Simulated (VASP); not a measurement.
# Si4O in VASP: a series of runs

Runs on Si4O. Level: PBE+D3(BJ). Tasks: single point.

All numbers are computed with VASP 6.6.1; they aren't measurements. Logs are shortened: lines on timing, memory, paths and dates and some standing lists are left out, and cuts for length are marked.

## (1) The cell of the first run

The cell holds a slab with vacuum, 5 atoms: a = 3.833 Å, b = 3.833 Å, c = 21.203 Å, α = 90.00°, β = 90.00°, γ = 90.00°.

## (2) Single point, PBE+D3(BJ), collinear spin, ferromagnetic start

Contents of INCAR:

```
ALGO = Normal
DIPOL = 0.5 0.5 0.326
EDIFF = 1E-6
ENCUT = 520
GGA = PE
IDIPOL = 3
ISIF = 2
ISMEAR = 0
ISPIN = 2
IVDW = 12
LASPH = T
LCHARG = F
LDIPOL = T
LORBIT = 11
LREAL = F
LWAVE = F
MAGMOM = 0 0 0 0 2
NBANDS = 23
NELM = 150
PREC = Accurate
SIGMA = 0.05
```

Contents of KPOINTS:

```
k-points
0
Gamma
  7 7 1
```

Contents of POSCAR:

```
Si4O
1.0
    3.8333442603      0.0000000000      0.0000000000
    0.0000000000      3.8333442603      0.0000000000
    0.0000000000      0.0000000000     21.2034818054
Si O
4 1
Direct
    0.0000000000      0.5000000000      0.1886482624
    0.0000000000      0.0000000000      0.2525666261
    0.5000000000      0.0000000000      0.3191936744
    0.5000000000      0.5000000000      0.3821769405
    0.5000000000      0.7500000000      0.4859334849
```

Potentials or basis: VASP PAW PBE potentials, release 64 (Si, O).

Command:

```sh
> cat potpaw_PBE.64/Si/POTCAR potpaw_PBE.64/O/POTCAR > POTCAR
> mpirun -np 1 vasp_std > vasp.out
```

OUTCAR:

```text
EDIFF = 1E-6
   ENCUT = 520
   GGA = PE
   ISIF = 2
   ISMEAR = 0
   ISPIN = 2
   IVDW = 12
   LASPH = T
   LORBIT = 11
   LREAL = F
   NELM = 150
   PREC = Accurate
 IVDW          = 12

 ion  position               nearest neighbor table
   1  0.000  0.500  0.189-   2 2.35   2 2.35
   2  0.000  0.000  0.253-   1 2.35   1 2.35   3 2.38   3 2.38
   3  0.500  0.000  0.319-   4 2.34   4 2.34   2 2.38   2 2.38
   4  0.500  0.500  0.382-   3 2.34   3 2.34   5 2.40
   5  0.500  0.750  0.486-   4 2.40

  LATTYP: Found a simple tetragonal cell.
 ALAT       =     3.8333442603
 C/A-ratio  =     5.5313273125

  Lattice vectors:

 A1 = (   3.8333442603,   0.0000000000,   0.0000000000)
 A2 = (   0.0000000000,   3.8333442603,   0.0000000000)
 A3 = (   0.0000000000,   0.0000000000,  21.2034818054)

Analysis of symmetry for initial positions (statically):
=====================================================================
 Subroutine PRICEL returns:
 Original cell was already a primitive cell.

 Routine SETGRP: Setting up the symmetry group for a
 simple tetragonal supercell.

 Subroutine GETGRP returns: Found  2 space group operations
 (whereof  2 operations were pure point group operations)
 out of a pool of 16 trial point group operations.

The static configuration has the point symmetry C_1h.

Analysis of symmetry for dynamics (positions and initial velocities):
=====================================================================
 Subroutine PRICEL returns:
 Original cell was already a primitive cell.

 Routine SETGRP: Setting up the symmetry group for a
 simple tetragonal supercell.

 Subroutine GETGRP returns: Found  2 space group operations
 (whereof  2 operations were pure point group operations)
 out of a pool of 16 trial point group operations.

The dynamic configuration has the point symmetry C_1h.

Analysis of structural, dynamic, and magnetic symmetry:
=====================================================================
 Subroutine PRICEL returns:
 Original cell was already a primitive cell.

 Routine SETGRP: Setting up the symmetry group for a
 simple tetragonal supercell.

 Subroutine GETGRP returns: Found  2 space group operations
 (whereof  2 operations were pure point group operations)
 out of a pool of 16 trial point group operations.
[... 131 lines left out ...]
  energy-cutoff  :      520.00
  volume of cell :      311.58
 maximum number of plane-waves:      8422
 NGX is ok and might be reduce to    30

 dipolmoment           0.000000      0.000000     -0.053048 electrons x Angstroem

 number of electron      22.0000007 magnetization       1.1378013

 dipolmoment           0.000000      0.000000      0.183926 electrons x Angstroem

 Free energy of the ion-electron system (eV)
  ---------------------------------------------------
  ext. energy  EPLUGINS =         0.00000000
  ---------------------------------------------------
  free energy    TOTEN  =       -21.54471586 eV

  energy without entropy =      -21.54126298  energy(sigma->0) =      -21.54298942

 E-fermi :  -3.0647     XC(G=0):  -3.7223

 val. band max:       -3.0845137993   @ k =  -0.2857   0.4286   0.0000
 cond. band min:      -3.0441686563   @ k =   0.2857   0.2857   0.0000
 fundamental gap:      0.0403451430
 Fermi energy:        -3.0646688786

 spin component 1

 k-point     1 :       0.0000    0.0000    0.0000
  band No.  band energies     occupation
      1     -20.1962      1.00000
      2     -14.1621      1.00000
      3     -11.9860      1.00000
      4      -8.6749      1.00000
      5      -6.0818      1.00000
      6      -5.8219      1.00000
[... 405 lines left out ...]
     22       5.7583      0.00000
     23       6.0912      0.00000
 Fermi energy:        -3.0646688786

 spin component 2

 k-point     1 :       0.0000    0.0000    0.0000
  band No.  band energies     occupation
      1     -18.1893      1.00000
      2     -14.1609      1.00000
      3     -11.9826      1.00000
      4      -8.6611      1.00000
      5      -5.4428      1.00000
      6      -5.2005      1.00000
[... 405 lines left out ...]
     22       5.7548      0.00000
     23       6.0901      0.00000

------------------------ aborting loop because EDIFF is reached ----------------------------------------

 vacuum level on the upper side and lower side of the slab       (xc-potential included)         1.101        -1.106

 Edisp (eV)   -0.99530

 E8    (eV) :    -0.4235

  FORCE on cell =-STRESS in cart. coord.  units (eV):
  Direction    XX          YY          ZZ          XY          YZ          ZX
  --------------------------------------------------------------------------------------
  -------------------------------------------------------------------------------------
  Total      -4.07979    -1.54126    -7.27511     0.00000    -2.94806     0.00000
  in kB     -20.97902    -7.92547   -37.40997     0.00000   -15.15948     0.00000
  external pressure =      -22.10 kB  Pullay stress =        0.00 kB

 VOLUME and BASIS-vectors are now :
 -----------------------------------------------------------------------------
  energy-cutoff  :      520.00
  volume of cell :      311.58
      direct lattice vectors                 reciprocal lattice vectors
     3.833344260  0.000000000  0.000000000     0.260868822  0.000000000  0.000000000
     0.000000000  3.833344260  0.000000000     0.000000000  0.260868822  0.000000000
     0.000000000  0.000000000 21.203481805     0.000000000  0.000000000  0.047162066

 POSITION                                       TOTAL-FORCE (eV/Angst)
 -----------------------------------------------------------------------------------
      0.00000      1.91667      4.00000         0.000000      0.070106     -0.077294
      0.00000      0.00000      5.35529         0.000000      0.102973      0.303038
      1.91667      0.00000      6.76802         0.000000     -0.346492      0.217296
      1.91667      1.91667      8.10348         0.000000      1.464948      2.485185
      1.91667      2.87501     10.30348         0.000000     -1.291534     -2.928224
 -----------------------------------------------------------------------------------
    total drift:                                0.000000      0.000123     -0.000017

  FREE ENERGIE OF THE ION-ELECTRON SYSTEM (eV)
  ---------------------------------------------------
  free  energy   TOTEN  =       -22.5400118301 eV

  energy  without entropy=      -22.5365589494  energy(sigma->0) =      -22.53828539

 vacuum level on the upper side and lower side of the slab         4.586         2.322

 total charge

# of ion       s       p       d       tot
------------------------------------------
    1        0.864   0.722   0.000   1.586
    2        0.775   0.891   0.000   1.666
    3        0.774   0.890   0.000   1.664
    4        0.823   0.699   0.000   1.523
    5        1.616   3.002   0.000   4.618
--------------------------------------------------
tot          4.852   6.205   0.000  11.057

 magnetization (x)

# of ion       s       p       d       tot
------------------------------------------
    1        0.001   0.002   0.000   0.003
    2        0.000  -0.004   0.000  -0.004
    3        0.003   0.001   0.000   0.004
    4       -0.000  -0.032   0.000  -0.032
    5        0.009   0.930   0.000   0.940
--------------------------------------------------
tot          0.014   0.897   0.000   0.911
```

Wall time 13 min (1 thread of Intel Xeon 6975P-C (Granite Rapids), shared host); peak memory 0.57 GiB.

Results:

- Free energy: -22.5400 eV
- Largest force: 3.200 eV/Å
- Net moment: 1.14 μB per cell
- Site moments: Si +0.00, -0.00, -0.03 (each value once); O +0.94 μB
- Valence electrons inside the program's atomic spheres: Si 1.59, 1.67, 1.66, 1.52; O 4.62
- Dispersion energy per atom: -0.199 eV

Forces on the atoms (eV/Å):
```
Si   0.000  0.070 -0.077
Si   0.000  0.103  0.303
Si   0.000 -0.346  0.217
Si   0.000  1.465  2.485
O    0.000 -1.292 -2.928
```

## (3) Single point, PBE+D3(BJ), collinear spin, ferromagnetic start

Contents of INCAR:

```
SYSTEM = Si4O
PREC = Accurate
ENCUT = 520
EDIFF = 1E-7
ISMEAR = 0
SIGMA = 0.05
LREAL = .False.
LASPH = .True.
NELM = 150
ALGO = Normal
ISIF = 2
LWAVE = .False.
LCHARG = .True.
ISPIN = 2
MAGMOM = 0 0 0 0 2
LORBIT = 11
LDIPOL = .True.
IDIPOL = 3
DIPOL = 0.5 0.5 0.326
GGA = PE
IVDW = 12
LELF = .True.
LVHAR = .True.
LVACPOTAV = .True.
NBANDS = 23
```

Contents of KPOINTS:

```
Automatic mesh
0
Gamma
  7 7 1
  0 0 0
```

Edit POSCAR of step 2 so:

```diff
@@ -12,2 +12,2 @@
     0.5000000000      0.5000000000      0.3821769405
-    0.5000000000      0.7500000000      0.4859334849
+    0.7500000000      0.5000000000      0.4859334849
```

Potentials or basis: VASP PAW PBE potentials, release 64 (Si, O).

Command:

```sh
> cat potpaw_PBE.64/Si/POTCAR potpaw_PBE.64/O/POTCAR > POTCAR
> mpirun -np 1 vasp_std > vasp.out
```

OUTCAR:

```text
SYSTEM = Si4O
   PREC = Accurate
   ENCUT = 520
   EDIFF = 1E-7
   ISMEAR = 0
   LREAL = .False.
   LASPH = .True.
   NELM = 150
   ISIF = 2
   ISPIN = 2
   LORBIT = 11
   GGA = PE
   IVDW = 12
 IVDW          = 12

 ion  position               nearest neighbor table
   1  0.000  0.500  0.189-   2 2.35   2 2.35
   2  0.000  0.000  0.253-   1 2.35   1 2.35   3 2.38   3 2.38
   3  0.500  0.000  0.319-   4 2.34   4 2.34   2 2.38   2 2.38
   4  0.500  0.500  0.382-   3 2.34   3 2.34   5 2.40
   5  0.750  0.500  0.486-   4 2.40

  LATTYP: Found a simple tetragonal cell.
 ALAT       =     3.8333442603
 C/A-ratio  =     5.5313273125

  Lattice vectors:

 A1 = (   3.8333442603,   0.0000000000,   0.0000000000)
 A2 = (   0.0000000000,   3.8333442603,   0.0000000000)
 A3 = (   0.0000000000,   0.0000000000,  21.2034818054)

Analysis of symmetry for initial positions (statically):
=====================================================================
 Subroutine PRICEL returns:
 Original cell was already a primitive cell.
[... 1039 lines left out ...]
  -------------------------------------------------------------------------------------
  Total      -5.28559    -0.34499    -8.09937     0.00000     0.00000    -2.39485
  in kB     -27.17949    -1.77399   -41.64847     0.00000     0.00000   -12.31477
  external pressure =      -23.53 kB  Pullay stress =        0.00 kB

 VOLUME and BASIS-vectors are now :
 -----------------------------------------------------------------------------
  energy-cutoff  :      520.00
  volume of cell :      311.58
      direct lattice vectors                 reciprocal lattice vectors
     3.833344260  0.000000000  0.000000000     0.260868822  0.000000000  0.000000000
     0.000000000  3.833344260  0.000000000     0.000000000  0.260868822  0.000000000
     0.000000000  0.000000000 21.203481805     0.000000000  0.000000000  0.047162066

 POSITION                                       TOTAL-FORCE (eV/Angst)
 -----------------------------------------------------------------------------------
      0.00000      1.91667      4.00000        -0.046723      0.000000     -0.125718
      0.00000      0.00000      5.35529         0.111510      0.000000      0.355605
      1.91667      0.00000      6.76802        -0.024892      0.000000      0.220127
      1.91667      1.91667      8.10348         1.012104      0.000000      2.877026
      2.87501      1.91667     10.30348        -1.051999      0.000000     -3.327040
 -----------------------------------------------------------------------------------
    total drift:                                0.000061     -0.000000     -0.000075

  FREE ENERGIE OF THE ION-ELECTRON SYSTEM (eV)
  ---------------------------------------------------
  free  energy   TOTEN  =       -22.6919030508 eV

  energy  without entropy=      -22.6885842358  energy(sigma->0) =      -22.69024364

 vacuum level on the upper side and lower side of the slab         4.734         2.272

 total charge

# of ion       s       p       d       tot
------------------------------------------
    1        0.864   0.722   0.000   1.586
    2        0.774   0.893   0.000   1.667
    3        0.771   0.898   0.000   1.669
    4        0.825   0.692   0.000   1.517
    5        1.617   2.999   0.000   4.616
--------------------------------------------------
tot          4.851   6.204   0.000  11.055

 magnetization (x)

# of ion       s       p       d       tot
------------------------------------------
    1       -0.001  -0.007   0.000  -0.008
    2        0.000  -0.009   0.000  -0.009
    3        0.002  -0.003   0.000  -0.001
    4       -0.001  -0.037   0.000  -0.038
    5        0.008   0.877   0.000   0.885
--------------------------------------------------
tot          0.008   0.821   0.000   0.829
```

stdout:

```text
POSCAR found type information on POSCAR SiO
 POSCAR found :  2 types and       5 ions
 scaLAPACK will be used
 LDA part: xc-table for (Slater+PW92), standard interpolation
 POSCAR, INCAR and KPOINTS ok, starting setup
 FFT: planning ... GRIDC
 FFT: planning ... GRID_SOFT
 FFT: planning ... GRID
 WAVECAR not read
 entering main loop
 -----------------------------------------------------------------------------
|                                                                             |
|           W    W    AA    RRRRR   N    N  II  N    N   GGGG   !!!           |
|           W    W   A  A   R    R  NN   N  II  NN   N  G    G  !!!           |
|           W    W  A    A  R    R  N N  N  II  N N  N  G       !!!           |
|           W WW W  AAAAAA  RRRRR   N  N N  II  N  N N  G  GGG   !            |
|           WW  WW  A    A  R   R   N   NN  II  N   NN  G    G                |
|           W    W  A    A  R    R  N    N  II  N    N   GGGG   !!!           |
|                                                                             |
|     Did not find any points to average over, which means that no vacuum     |
|     field-free region was found. Please increase the size of  your cell     |
|     in the dimension of the dipole correction to obtain accurate            |
|     workfunction values.                                                    |
|                                                                             |
 -----------------------------------------------------------------------------
```

It took 14 min on 1 thread of Intel Xeon 6975P-C (Granite Rapids), shared host; peak memory 0.58 GiB.

Results:

```yaml
Free_energy: -22.6919 eV
Largest_force: 3.489 eV/Å
Net_moment: 0.99 μB per cell
Site_moments: Si -0.01, -0.00, -0.04 (each value once); O +0.89 μB
Valence_electrons_inside_the_program's_atomic_spheres: Si 1.59, 1.67, 1.52 (each value once); O 4.62
Dispersion_energy_per_atom: -0.199 eV
```

Forces on the atoms (eV/Å):
```
Si  -0.047  0.000 -0.126
Si   0.112  0.000  0.356
Si  -0.025  0.000  0.220
Si   1.012  0.000  2.877
O   -1.052  0.000 -3.327
```

Levels at points of the mesh, in eV from the Fermi level:
Spin up:
| k point | band 9 | band 10 | band 11 | band 12 | band 13 | band 14 |
| --- | --- | --- | --- | --- | --- | --- |
| (0.00, 0.00, 0.00) | -1.33 | -0.89 | -0.77 | 0.79 | 1.26 | 1.68 |
Spin down:
```csv
k point,band 7,band 8,band 9,band 10,band 11,band 12,band 13,band 14
"(0.00, 0.00, 0.00)",-1.93,-0.83,-0.60,-0.22,0.46,0.85,1.30,1.68
```

(Part 1 of 2 ends here.)
